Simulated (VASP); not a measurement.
# SnO in VASP: single point with PBE+D3(BJ)

Aim: the single point of SnO with PBE+D3(BJ).

Everything below comes from runs of VASP 6.6.1. Logs are shortened: lines on timing, memory, paths and dates and some standing lists are left out, and cuts for length are marked.

## (1) The cell of the first run

The cell holds a slab with vacuum, 4 atoms: a = 4.723 Å, b = 4.723 Å, c = 16.227 Å, α = 90.00°, β = 90.00°, γ = 90.00°.

## (2) Single point, PBE+D3(BJ)

Contents of INCAR:

```
SYSTEM = SnO
PREC = Accurate
ENCUT = 520
EDIFF = 1E-6
ISMEAR = 0
SIGMA = 0.05
LREAL = .False.
LASPH = .True.
NELM = 120
ALGO = Normal
ISIF = 2
LWAVE = .False.
LCHARG = .True.
LDIPOL = .True.
IDIPOL = 3
DIPOL = 0.5 0.5 0.269
GGA = PE
IVDW = 12
LELF = .True.
LVHAR = .True.
LVACPOTAV = .True.
NBANDS = 28
GGA_COMPAT = .False.
NELMDL = -8
```

Contents of KPOINTS:

```
Automatic mesh
0
Gamma
  6 6 1
  0 0 0
```

Contents of POSCAR:

```
SnO
1.0
    4.7229721006      0.0000000000      0.0000000000
    0.0000000000      4.7229721006      0.0000000000
    0.0000000000      0.0000000000     16.2274999981
Sn O
2 2
Direct
    0.0000000000      0.0000000000      0.2689107995
    0.5000000000      0.5000000000      0.2689107995
    0.0000000000      0.5000000000      0.2913264519
    0.5000000000      0.0000000000      0.2464951472
```

Potentials or basis: VASP PAW PBE potentials, release 64 (Sn_d, O).

On the command line:

```sh
$ cat potpaw_PBE.64/Sn_d/POTCAR potpaw_PBE.64/O/POTCAR > POTCAR
$ mpirun -np 1 vasp_std > vasp.out
```

OUTCAR:

```text
SYSTEM = SnO
   PREC = Accurate
   ENCUT = 520
   EDIFF = 1E-6
   ISMEAR = 0
   LREAL = .False.
   LASPH = .True.
   NELM = 120
   ISIF = 2
   GGA = PE
   IVDW = 12
   NELMDL = -8
 IVDW          = 12

 ion  position               nearest neighbor table
   1  0.000  0.000  0.269-   4 2.39   4 2.39   3 2.39   3 2.39   2 3.34   2 3.34   2 3.34   2 3.34

   2  0.500  0.500  0.269-   4 2.39   4 2.39   3 2.39   3 2.39   1 3.34   1 3.34   1 3.34   1 3.34

   3  0.000  0.500  0.291-   1 2.39   2 2.39   1 2.39   2 2.39
   4  0.500  0.000  0.246-   1 2.39   2 2.39   2 2.39   1 2.39

  LATTYP: Found a simple tetragonal cell.
 ALAT       =     4.7229721006
 C/A-ratio  =     3.4358661564

  Lattice vectors:

 A1 = (   4.7229721006,   0.0000000000,   0.0000000000)
 A2 = (   0.0000000000,   4.7229721006,   0.0000000000)
 A3 = (   0.0000000000,   0.0000000000,  16.2274999981)

Analysis of symmetry for initial positions (statically):
=====================================================================
 Subroutine PRICEL returns:
 Original cell was already a primitive cell.

 Routine SETGRP: Setting up the symmetry group for a
 simple tetragonal supercell.

 Subroutine GETGRP returns: Found 16 space group operations
 (whereof  4 operations were pure point group operations)
 out of a pool of 16 trial point group operations.

The static configuration has the point symmetry C_2v.
 The point group associated with its full space group is D_4h.

Analysis of symmetry for dynamics (positions and initial velocities):
=====================================================================
 Subroutine PRICEL returns:
 Original cell was already a primitive cell.

 Routine SETGRP: Setting up the symmetry group for a
 simple tetragonal supercell.

 Subroutine GETGRP returns: Found 16 space group operations
 (whereof  4 operations were pure point group operations)
 out of a pool of 16 trial point group operations.

The dynamic configuration has the point symmetry C_2v.
 The point group associated with its full space group is D_4h.

 Subroutine INISYM returns: Found 16 space group operations
 (whereof  4 operations are pure point group operations),
 and found     1 'primitive' translations

----------------------------------------------------------------------------------------

                                     Primitive cell

  volume of cell :     361.9782

  direct lattice vectors                    reciprocal lattice vectors
     4.722972101  0.000000000  0.000000000     0.211731083  0.000000000  0.000000000
     0.000000000  4.722972101  0.000000000     0.000000000  0.211731083  0.000000000
     0.000000000  0.000000000 16.227499998     0.000000000  0.000000000  0.061623787

  length of vectors
     4.722972101  4.722972101 16.227499998     0.211731083  0.211731083  0.061623787

  position of ions in fractional coordinates (direct lattice)
     0.000000000  0.000000000  0.268910799
     0.500000000  0.500000000  0.268910799
     0.000000000  0.500000000  0.291326452
     0.500000000  0.000000000  0.246495147

  ion indices of the primitive-cell ions
   primitive index   ion index
                 1           1
                 2           2
                 3           3
                 4           4

----------------------------------------------------------------------------------------

 KPOINTS: Automatic mesh

Automatic generation of k-mesh.
 Grid dimensions read from file:
 generate k-points for:    6    6    1

 Generating k-lattice:

  Cartesian coordinates                     Fractional coordinates (reciprocal lattice)
     0.035288514  0.000000000  0.000000000     0.166666667  0.000000000  0.000000000
     0.000000000  0.035288514  0.000000000     0.000000000  0.166666667  0.000000000
     0.000000000  0.000000000  0.061623787     0.000000000  0.000000000  1.000000000

  Length of vectors
     0.035288514  0.035288514  0.061623787

  Shift w.r.t. Gamma in fractional coordinates (k-lattice)
     0.000000000  0.000000000  0.000000000

 Subroutine IBZKPT returns following result:
 ===========================================

 Found     10 irreducible k-points:

 Following reciprocal coordinates:
            Coordinates               Weight
  0.000000  0.000000  0.000000      1.000000
  0.166667  0.000000  0.000000      4.000000
  0.333333  0.000000  0.000000      4.000000
  0.500000  0.000000  0.000000      2.000000
  0.166667  0.166667  0.000000      4.000000
  0.333333  0.166667  0.000000      8.000000
  0.500000  0.166667  0.000000      4.000000
  0.333333  0.333333  0.000000      4.000000
  0.500000  0.333333  0.000000      4.000000
  0.500000  0.500000  0.000000      1.000000
   k-points           NKPTS =     10   k-points in BZ     NKDIM =     10   number of bands    NBANDS=     28
   number of dos      NEDOS =    301   number of ions     NIONS =      4
   total plane-waves  NPLWV = 163296
   dimension x,y,z NGX =    36 NGY =   36 NGZ =  126
   dimension x,y,z NGXF=    72 NGYF=   72 NGZF=  252
   ions per type =               2   2
   NGX,Y,Z   is equivalent  to a cutoff of  12.67, 12.67, 12.91 a.u.
   NGXF,Y,Z  is equivalent  to a cutoff of  25.34, 25.34, 25.82 a.u.
 SYSTEM =  SnO
   PREC   = accura    normal or accurate (medium, high low for compatibility)
   ISTART =      0    job   : 0-new  1-cont  2-samecut
   ICHARG =      2    charge: 1-file 2-atom 10-const
   ISPIN  =      1    spin polarized calculation?
   LNONCOLLINEAR =      F non collinear calculations
   LSORBIT =      F    spin-orbit coupling
   LASPH  =      T    aspherical Exc in radial PAW
   ENCUT  =  520.0 eV  38.22 Ry    6.18 a.u.   8.78  8.78 30.17*2*pi/ulx,y,z
   NELM   =    120;   NELMIN=  2; NELMDL= -8     # of ELM steps
   EDIFF  = 0.1E-05   stopping-criterion for ELM
   LREAL  =      F    real-space projection
[... 7 lines left out ...]
   TEBEG  =    0.0;   TEEND  =   0.0 temperature during run
   PSTRESS=    0.0 pullay stress
   NELECT =      40.0000    total number of electrons
   NUPDOWN=      -1.0000    fix difference up-down
   EMIN   =  10.00;   EMAX   =-10.00  energy-range for DOS
   EFERMI =   0.00;   METHOD = LEGACY
   ISMEAR =     0;   SIGMA  =   0.05  broadening in eV -4-tet -1-fermi 0-gaus
   EFERMI_NEDOS =   21; number of points for ismear=-14 and -15
   IALGO  =     38    algorithm
   IMIX   =      4    mixing-type and parameters
     AMIX     =   0.40;   BMIX     =  1.00
     AMIX_MAG =   1.60;   BMIX_MAG =  1.00
  volume/ion in A,a.u.               =      90.49       610.69
  Fermi-wavevector in a.u.,A,eV,Ry     =   0.785599  1.484566  8.397042  0.617165
  Thomas-Fermi vector in A             =   1.889967
   LORBIT       =      0    0 simple, 1 ext, 2 COOP (PROOUT), +10 PAW based schemes
   GGA     = PE    functional components
   LHFCALC =     F    Hartree Fock is set to
   AEXX    =    0.0000 exact exchange contribution
   IVDW    =    12    specifies the selected vdW correction
   LEPSILON=     F    determine dielectric tensor
   LRPA    =     F    only Hartree local field effects (RPA)
 non-spin polarized calculation
 Gauss-broadening in eV      SIGMA  =   0.05
  energy-cutoff  :      520.00
  volume of cell :      361.98
 maximum number of plane-waves:      9772
 NGX is ok and might be reduce to    36
   NGX = 17   NGY = 17   NGZ = 61

 dipolmoment           0.000000      0.000000      0.000397 electrons x Angstroem

 number of electron      39.9999989 magnetization

 dipolmoment           0.000000      0.000000     -0.000003 electrons x Angstroem

 Free energy of the ion-electron system (eV)
  ---------------------------------------------------
  ext. energy  EPLUGINS =         0.00000000
  ---------------------------------------------------
  free energy    TOTEN  =       -19.95176376 eV

  energy without entropy =      -19.95018187  energy(sigma->0) =      -19.95097281

 E-fermi :  -0.9347     XC(G=0):  -2.7760

 val. band max:       -0.9785951144   @ k =   0.5000   0.5000   0.0000
 cond. band min:      -0.8777590363   @ k =   0.3333   0.3333   0.0000
 fundamental gap:      0.1008360781
 Fermi energy:        -0.9347068904

 k-point     1 :       0.0000    0.0000    0.0000
  band No.  band energies     occupation
      1     -23.3810      2.00000
      2     -23.3752      2.00000
      3     -23.2132      2.00000
      4     -23.2132      2.00000
      5     -23.2088      2.00000
      6     -23.1948      2.00000
[... 20 lines left out ...]
     27       3.3816      0.00000
     28       4.6157      0.00000

 k-point     2 :       0.1667    0.0000    0.0000
  band No.  band energies     occupation
      1     -23.3587      2.00000
      2     -23.3480      2.00000
      3     -23.2113      2.00000
      4     -23.2103      2.00000
      5     -23.2012      2.00000
      6     -23.1940      2.00000
[... 20 lines left out ...]
     27       3.3627      0.00000
     28       4.5009      0.00000

 k-point     3 :       0.3333    0.0000    0.0000
  band No.  band energies     occupation
      1     -23.3188      2.00000
      2     -23.2760      2.00000
      3     -23.2113      2.00000
      4     -23.2058      2.00000
      5     -23.2020      2.00000
      6     -23.1793      2.00000
[... 20 lines left out ...]
     27       3.3465      0.00000
     28       3.8186      0.00000

 k-point     4 :       0.5000    0.0000    0.0000
  band No.  band energies     occupation
      1     -23.2767      2.00000
      2     -23.2767      2.00000
      3     -23.1989      2.00000
      4     -23.1989      2.00000
      5     -23.1906      2.00000
      6     -23.1906      2.00000
[... 144 lines left out ...]
     27       3.9556      0.00000
     28       4.0196      0.00000

 k-point     9 :       0.5000    0.3333    0.0000
  band No.  band energies     occupation
      1     -23.2715      2.00000
      2     -23.2715      2.00000
      3     -23.2265      2.00000
      4     -23.2265      2.00000
      5     -23.1663      2.00000
      6     -23.1663      2.00000
[... 20 lines left out ...]
     27       4.1459      0.00000
     28       4.1459      0.00000

 k-point    10 :       0.5000    0.5000    0.0000
  band No.  band energies     occupation
      1     -23.2720      2.00000
      2     -23.2720      2.00000
      3     -23.2316      2.00000
      4     -23.2316      2.00000
      5     -23.1624      2.00000
      6     -23.1624      2.00000
[... 20 lines left out ...]
     27       4.6878      0.00000
     28       4.6878      0.00000

------------------------ aborting loop because EDIFF is reached ----------------------------------------

 Edisp (eV)   -0.38278

 E8    (eV) :    -0.1744

  FORCE on cell =-STRESS in cart. coord.  units (eV):
  Direction    XX          YY          ZZ          XY          YZ          ZX
  --------------------------------------------------------------------------------------
  -------------------------------------------------------------------------------------
  Total       0.03154     0.03154    -0.06607     0.00000    -0.00000     0.00000
  in kB       0.13960     0.13960    -0.29244     0.00000    -0.00000     0.00000
  external pressure =       -0.00 kB  Pullay stress =        0.00 kB

 VOLUME and BASIS-vectors are now :
 -----------------------------------------------------------------------------
  energy-cutoff  :      520.00
  volume of cell :      361.98
      direct lattice vectors                 reciprocal lattice vectors
     4.722972101  0.000000000  0.000000000     0.211731083  0.000000000  0.000000000
     0.000000000  4.722972101  0.000000000     0.000000000  0.211731083  0.000000000
     0.000000000  0.000000000 16.227499998     0.000000000  0.000000000  0.061623787

 POSITION                                       TOTAL-FORCE (eV/Angst)
 -----------------------------------------------------------------------------------
      0.00000      0.00000      4.36375        -0.000000      0.000000     -0.000000
      2.36149      2.36149      4.36375         0.000000      0.000000     -0.000000
      0.00000      2.36149      4.72750         0.000000     -0.000000      0.008672
      2.36149      0.00000      4.00000         0.000000     -0.000000     -0.008672
 -----------------------------------------------------------------------------------
    total drift:                                0.000000     -0.000000     -0.000184

  FREE ENERGIE OF THE ION-ELECTRON SYSTEM (eV)
  ---------------------------------------------------
  free  energy   TOTEN  =       -20.3345398589 eV

  energy  without entropy=      -20.3329579740  energy(sigma->0) =      -20.33374892

 vacuum level on the upper side and lower side of the slab         2.073         2.073
```

Run time: 4 min. Hardware: 1 thread of Intel Xeon (Emerald Rapids), shared host; peak memory 0.41 GiB.

Results:

```yaml
Free_energy: -20.3345 eV
Largest_force: 0.009 eV/Å
Band_gap_on_the_k_mesh: 0.10 eV (least direct gap 0.33 eV)
Dispersion_energy_per_atom: -0.096 eV
```

Forces on the atoms (eV/Å):
```
Sn   0.000  0.000  0.000
Sn   0.000  0.000  0.000
O    0.000  0.000  0.009
O    0.000  0.000 -0.009
```

Levels at points of the mesh, in eV from the valence-band top:
| k point | band 17 | band 18 | band 19 | band 20 | band 21 | band 22 | band 23 | band 24 |
| --- | --- | --- | --- | --- | --- | --- | --- | --- |
| (0.00, 0.00, 0.00) | -4.48 | -4.24 | -4.24 | -3.01 | 0.43 | 1.80 | 2.39 | 3.29 |
| (0.50, 0.00, 0.00) | -3.64 | -3.64 | -1.52 | -1.52 | 0.67 | 0.67 | 2.89 | 2.89 |
| (0.50, 0.50, 0.00) | -3.56 | -3.56 | 0.00 | 0.00 | 0.33 | 0.33 | 0.43 | 0.43 |

Caveat: semilocal functionals underestimate gaps, and a narrow one can read as zero; spin-orbit coupling is left out, which moves the levels of the heavy elements.
